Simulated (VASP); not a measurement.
NdAgO4:

```
Nd Ag O
1.0
     0.00000    3.42439    3.42439
     3.42439    0.00000    3.42439
     3.42439    3.42439    0.00000
Nd Ag O
1 1 4
Direct
  0.25000 0.25000 0.25000
  0.00000 0.00000 0.00000
  0.12392 0.62536 0.62536
  0.62536 0.12392 0.62536
  0.62536 0.62536 0.12392
  0.62536 0.62536 0.62536
```

The cell was built from a structure type or drawn by symmetry, and may not be a known phase.

- Program: VASP 6.6.1
- Task: relaxation of cell and atoms
- Functional: PBE
- Potentials or basis: VASP PAW PBE potentials, release 64 (Nd_3, Ag, O), 4f in core
- Cutoff: 600 eV
- k mesh: 4 × 4 × 4
- Occupations: gaussian, width 0.1 eV
- Spin: no spin polarisation

At the start: pressure -11.4 GPa; volume 13.39 Å³/atom.

**Question.** Where does the relaxation end?

**Answer.** Over 5 steps the energy falls by 62.2 meV/atom and the volume is 11.91 Å³/atom (-11.0 %); space group F-43m (No. 216, to 0.1 Å) before and after.

Step by step:
| step | energy change (eV) | largest force (eV/Å) | pressure (GPa) | volume (Å³) |
| --- | --- | --- | --- | --- |
| 1 | 0.0000 | 0.2999 | -11.43 | 80.31 |
| 2 | -0.3584 | 0.0482 | 3.03 | 69.72 |
| 3 | -0.3723 | 0.1005 | 0.13 | 71.22 |
| 4 | -0.3721 | 0.1061 | -0.19 | 71.40 |
| 5 | -0.3733 | 0.0284 | -0.23 | 71.44 |

Final structure:
```cif
data_structure
_symmetry_space_group_name_H-M 'P 1'
_symmetry_Int_Tables_number 1
_cell_length_a 4.6575
_cell_length_b 4.6575
_cell_length_c 4.6575
_cell_angle_alpha 60.000
_cell_angle_beta 60.000
_cell_angle_gamma 60.000
_cell_volume 71.44
loop_
_atom_site_label
_atom_site_type_symbol
_atom_site_fract_x
_atom_site_fract_y
_atom_site_fract_z
_atom_site_occupancy
Nd1 Nd 0.25000 0.25000 0.25000 1
Ag1 Ag 0.00000 0.00000 0.00000 1
O1 O 0.12817 0.62394 0.62394 1
O2 O 0.62394 0.12817 0.62394 1
O3 O 0.62394 0.62394 0.12817 1
O4 O 0.62394 0.62394 0.62394 1
```

Caveat: the k points lie up to 0.41 Å⁻¹ apart in the final cell; the run has no spin polarisation.

Cost: the PBE cell relaxation behind this (6 atoms in its input) took 2.1 min of wall time on one MPI rank of AMD EPYC 7R43 (Zen 3). Launch command: `mpirun -np 1 vasp_std > vasp.out`. The host was shared with other jobs.
